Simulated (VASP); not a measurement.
A run of VASP 6.6.1 is set up as follows.

The input INCAR:

```
SYSTEM = GaSb
PREC = Accurate
ENCUT = 500
EDIFF = 1E-6
ISMEAR = 0
SIGMA = 0.01
LREAL = .FALSE.
LASPH = .TRUE.
NELM = 120
ALGO = Normal
ISIF = 2
LWAVE = .FALSE.
LCHARG = .FALSE.
GGA = PS
NBANDS = 16
GGA_COMPAT = .FALSE.
```

The input KPOINTS:

```
Automatic mesh
0
G
  12 12 12
  0 0 0
```

The input POSCAR:

```
GaSb
1.0
    0.0481703137      3.0926986920      3.0926986920
    3.0926986920      0.0481703137      3.0926986920
    3.0926986920      3.0926986920      0.0481703137
Ga Sb
1 1
Direct
    0.0010778669      0.0010778669      0.0010778669
    0.2489221331      0.2489221331      0.2489221331
```

Potentials or basis: VASP PAW PBE potentials, release 64 (Ga_d, Sb).

Launch:

```bash
$ cat potpaw_PBE.64/Ga_d/POTCAR potpaw_PBE.64/Sb/POTCAR > POTCAR
$ mpirun -np 1 vasp_std > vasp.out
```

**Question.** What does it give for the pressure?

**Answer.** -0.5 GPa.

**Question.** What does it give for the band gap on the k mesh?

**Answer.** Zero (filled and empty bands touch).

Stress tensor (GPa, compression positive):
```
-0.53 -0.62 -0.62
-0.62 -0.53 -0.62
-0.62 -0.62 -0.53
```

Caveat: the PAW data sets were made with another functional, which shifts forces and pressure a little; spin-orbit coupling is left out, which moves the levels of the heavy elements.

Cost: the PBEsol single point behind this (2 atoms in its input) took 83 s of wall time on one MPI rank of Intel Xeon 6975P-C. The host was shared, so the time is rough.
